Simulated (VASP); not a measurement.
Here is a VASP 6.6.1 calculation.

File INCAR:

```
  PREC = Accurate
  ENCUT = 520
  EDIFF = 1E-6
  ISMEAR = 0
  SIGMA = 0.005
  LREAL = False
  LASPH = True
  NELM = 200
  ALGO = Normal
  ISIF = 2
  LWAVE = False
  LCHARG = False
  ISPIN = 2
  MAGMOM = 2
  LORBIT = 11
  GGA = CA
  ISYM = 0
  NBANDS = 12
  GGA_COMPAT = False
  NELMDL = -8
```

KPOINTS

```
regular mesh
0
Gamma
  1 1 1
```

File POSCAR:

```
C
1.0
   15.0000000000      0.0000000000      0.0000000000
    0.0000000000     15.5000000000      0.0000000000
    0.0000000000      0.0000000000     16.0000000000
C
1
Direct
    0.5000000000      0.5000000000      0.5000000000
```

Potentials or basis: VASP PAW LDA potentials, release 64 (C).

Launch:

```bash
$ cat potpaw_LDA.64/C/POTCAR > POTCAR
$ mpirun -np 1 vasp_gam > vasp.out
```

**Question.** Estimate the site moments.

**Answer.** C +0.99 μB.

**Question.** Predict the net moment.

**Answer.** 2.00 μB per cell.

Cost: the LDA single point behind this needed 11 min of wall time on one MPI rank of Intel Xeon 8481C. The host was shared, so the time is rough.
